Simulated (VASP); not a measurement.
# Al3Ge2As3 (an interface model) in VASP: notebook

The runs below take Al3Ge2As3 (an interface model) through single point, with PBEsol, PBEsol+D3(BJ).

Program: VASP 6.6.1. These are calculated values, not measurements. Logs are shortened: lines on timing, memory, paths and dates and some standing lists are left out, and cuts for length are marked.

## Step 1: The cell of the first run

The cell holds layers of an interface, 8 atoms: a = 4.012 Å, b = 5.674 Å, c = 8.025 Å, α = 90.00°, β = 90.00°, γ = 90.00°.

## Step 2: Single point, PBEsol

The input, INCAR:

```
PREC     = Accurate       # precision mode
ENCUT    = 520            # plane-wave cutoff, eV
EDIFF    = 1E-6           # SCF threshold, eV
ISMEAR   = -1             # smearing method
SIGMA    = 0.05           # smearing width, eV
LREAL    = False          # projectors in reciprocal space
LASPH    = True           # aspherical terms in the spheres
NELM     = 60             # most SCF steps
ALGO     = Normal         # electronic algorithm
ISIF     = 2              # what is computed and relaxed
LWAVE    = False          # write WAVECAR
LCHARG   = True           # write CHGCAR
GGA      = PS             # functional
LELF     = True           # ELF
LVHAR    = True         
NBANDS   = 36             # bands
```

The input, KPOINTS:

```
regular mesh
0
Gamma
  2 2 1
```

The input, POSCAR:

```
Al3Ge2As3
1.0
    2.8370490000     -2.8370490000      0.0000000000
    0.0000000000      0.0000000000      5.6740990000
   -5.6747520000     -5.6747520000      0.0000000000
Ge As Al
2 3 3
Direct
    0.9965650000      0.9988350000      0.9996840000
    0.4974110000      0.7488430000      0.0055160000
    0.9937850000      0.2496290000      0.7491170000
    0.9950960000      0.2462710000      0.2546400000
    0.4963890000      0.7543080000      0.4986610000
    0.9914050000      0.9979150000      0.4969470000
    0.4953560000      0.4951530000      0.7493270000
    0.5003830000      0.5016200000      0.2512740000
```

Potentials or basis: VASP PAW PBE potentials, release 64 (Ge_d, As, Al).

Run with:

```sh
cat potpaw_PBE.64/Ge_d/POTCAR potpaw_PBE.64/As/POTCAR potpaw_PBE.64/Al/POTCAR > POTCAR
mpirun -np 1 vasp_std > vasp.out
```

OUTCAR:

```text
PREC = Accurate
   ENCUT = 520
   EDIFF = 1E-6
   ISMEAR = -1
   LREAL = False
   LASPH = True
   NELM = 60
   ISIF = 2
   GGA = PS

 ion  position               nearest neighbor table
   1  0.997  0.999  1.000-   2 2.45   2 2.46   3 2.46   4 2.48
   2  0.497  0.749  0.006-   8 2.42   1 2.45   1 2.46   7 2.51
   3  0.994  0.250  0.749-   7 2.44   7 2.45   1 2.46   6 2.48
   4  0.995  0.246  0.255-   6 2.40   8 2.46   1 2.48   8 2.49
   5  0.496  0.754  0.499-   6 2.42   8 2.45   6 2.45   7 2.49
   6  0.991  0.998  0.497-   4 2.40   5 2.42   5 2.45   3 2.48
   7  0.495  0.495  0.749-   3 2.44   3 2.45   5 2.49   2 2.51
   8  0.500  0.502  0.251-   2 2.42   5 2.45   4 2.46   4 2.49

  LATTYP: Found a simple orthorhombic cell.
 ALAT       =     4.0121931729
 B/A-ratio  =     1.4142138116
 C/A-ratio  =     2.0002305212

  Lattice vectors:

 A1 = (   2.8370490000,  -2.8370490000,   0.0000000000)
 A2 = (   0.0000000000,   0.0000000000,   5.6740990000)
 A3 = (  -5.6747520000,  -5.6747520000,   0.0000000000)

Analysis of symmetry for initial positions (statically):
=====================================================================
 Subroutine PRICEL returns:
 Original cell was already a primitive cell.

 Routine SETGRP: Setting up the symmetry group for a
 simple orthorhombic supercell.

 Subroutine GETGRP returns: Found  1 space group operations
 (whereof  1 operations were pure point group operations)
 out of a pool of  8 trial point group operations.

The static configuration has the point symmetry C_1 .

Analysis of symmetry for dynamics (positions and initial velocities):
=====================================================================
 Subroutine PRICEL returns:
 Original cell was already a primitive cell.

 Routine SETGRP: Setting up the symmetry group for a
 simple orthorhombic supercell.

 Subroutine GETGRP returns: Found  1 space group operations
 (whereof  1 operations were pure point group operations)
 out of a pool of  8 trial point group operations.

The dynamic configuration has the point symmetry C_1 .

 Subroutine INISYM returns: Found  1 space group operations
 (whereof  1 operations are pure point group operations),
 and found     1 'primitive' translations

----------------------------------------------------------------------------------------
[... 86 lines left out ...]
   EDIFFG = 0.1E-04   stopping-criterion for IOM
   NSW    =      0    number of steps for IOM
   IBRION =     -1    ionic relax: 0-MD 1-quasi-New 2-CG
   NFREE  =      0    steps in history (QN), initial steepest desc. (CG)
   ISIF   =      2    stress and relaxation
   ISYM   =      2    0-nonsym 1-usesym 2-fastsym
   POTIM  = 0.5000    time-step for ionic-motion
   TEBEG  =    0.0;   TEEND  =   0.0 temperature during run
   PSTRESS=    0.0 pullay stress
   NELECT =      52.0000    total number of electrons
   NUPDOWN=      -1.0000    fix difference up-down
   EMIN   =  10.00;   EMAX   =-10.00  energy-range for DOS
   EFERMI =   0.00;   METHOD = LEGACY
   ISMEAR =    -1;   SIGMA  =   0.05  broadening in eV -4-tet -1-fermi 0-gaus
   EFERMI_NEDOS =   21; number of points for ismear=-14 and -15
   IALGO  =     38    algorithm
   IMIX   =      4    mixing-type and parameters
     AMIX     =   0.40;   BMIX     =  1.00
     AMIX_MAG =   1.60;   BMIX_MAG =  1.00
  volume/ion in A,a.u.               =      22.84       154.12
  Fermi-wavevector in a.u.,A,eV,Ry     =   1.076868  2.034985 15.777919  1.159644
  Thomas-Fermi vector in A             =   2.212764
   LORBIT       =      0    0 simple, 1 ext, 2 COOP (PROOUT), +10 PAW based schemes
   GGA     = PS    functional components
   LHFCALC =     F    Hartree Fock is set to
   AEXX    =    0.0000 exact exchange contribution
   IVDW    =     0    specifies the selected vdW correction
   LEPSILON=     F    determine dielectric tensor
   LRPA    =     F    only Hartree local field effects (RPA)
 non-spin polarized calculation
  energy-cutoff  :      520.00
  volume of cell :      182.70
 maximum number of plane-waves:      4934
 NGX is ok and might be reduce to    30
   NGX = 15   NGY = 21   NGZ = 29

 number of electron      51.9999972 magnetization

 Free energy of the ion-electron system (eV)
  ---------------------------------------------------
  ext. energy  EPLUGINS =         0.00000000
  ---------------------------------------------------
  free energy    TOTEN  =       -35.98858634 eV

  energy without entropy =      -35.98074546  energy(sigma->0) =      -35.98466590

 E-fermi :   4.6228     XC(G=0):  -9.3360

 val. band max:        4.4531567180   @ k =   0.0000   0.0000   0.0000
 cond. band min:       4.8049951126   @ k =   0.5000   0.5000   0.0000
 fundamental gap:      0.3518383946
 Fermi energy:         4.6228038256

 k-point     1 :       0.0000    0.0000    0.0000
  band No.  band energies     occupation
      1     -20.1849      2.00000
      2     -20.1772      2.00000
      3     -20.1375      2.00000
      4     -20.0854      2.00000
      5     -20.0750      2.00000
      6     -19.2500      2.00000
[... 145 lines left out ...]
     35       9.1315      0.00000
     36       9.2692      0.00000

------------------------ aborting loop because EDIFF is reached ----------------------------------------

  FORCE on cell =-STRESS in cart. coord.  units (eV):
  Direction    XX          YY          ZZ          XY          YZ          ZX
  --------------------------------------------------------------------------------------
  -------------------------------------------------------------------------------------
  Total        6.3737608      6.3726026     -2.4875594      0.2709453      0.4608373      0.4312830
  in kB       55.8940677     55.8839105    -21.8144069      2.3760281      4.0412670      3.7820941
  external PRESSURE =      29.9878571 kB  Pullay stress =       0.0000000 kB

 VOLUME and BASIS-vectors are now :
 -----------------------------------------------------------------------------
  energy-cutoff  :      520.00
  volume of cell :      182.70
      direct lattice vectors                 reciprocal lattice vectors
     2.837049000 -2.837049000  0.000000000     0.176239466 -0.176239466  0.000000000
     0.000000000  0.000000000  5.674099000     0.000000000  0.000000000  0.176239435
    -5.674752000 -5.674752000  0.000000000    -0.088109577 -0.088109577  0.000000000

 POSITION                                       TOTAL-FORCE (eV/Angst)
 -----------------------------------------------------------------------------------
     -2.84566     -8.50026      5.66749        -0.112907     -0.128424     -0.557076
      1.37988     -1.44248      4.24901         0.435431      0.464355      0.047364
     -1.43164     -7.07047      1.41642         0.071580     -0.000213     -0.082449
      1.37812     -4.26815      1.39737         0.450055      0.239697      0.405845
     -1.42150     -4.23806      4.28002        -0.266196     -0.045683     -0.309745
     -0.00739     -5.63272      5.66227        -0.150911     -0.405636     -0.225934
     -2.84690     -5.65759      2.80955        -0.136031     -0.071620      0.690418
     -0.00631     -2.84553      2.84624        -0.291021     -0.052475      0.031578
 -----------------------------------------------------------------------------------
    total drift:                               -0.000765      0.003690     -0.000813

  FREE ENERGIE OF THE ION-ELECTRON SYSTEM (eV)
  ---------------------------------------------------
  free  energy   TOTEN  =       -35.9885863382 eV

  energy  without entropy=      -35.9807454596  energy(sigma->0) =      -35.98466590
```

It took 66 s on 1 thread of AMD EPYC 7R13, shared host; peak memory 0.22 GiB.

Results:

```
Free energy            : -35.9886 eV
Pressure               : 3.0 GPa
Largest force          : 0.707 eV/Å
Band gap on the k mesh : 0.35 eV, indirect (least direct gap 0.45 eV)
```

Forces on the atoms (eV/Å):
```
Ge  -0.113 -0.128 -0.557
Ge   0.435  0.464  0.047
As   0.072  0.000 -0.082
As   0.450  0.240  0.406
As  -0.266 -0.046 -0.310
Al  -0.151 -0.406 -0.226
Al  -0.136 -0.072  0.690
Al  -0.291 -0.052  0.032
```

Caveat: the k points lie up to 0.78 Å⁻¹ apart; the PAW data sets were made with another functional, which shifts forces and pressure a little.

(Part 1 of 2 ends here.)
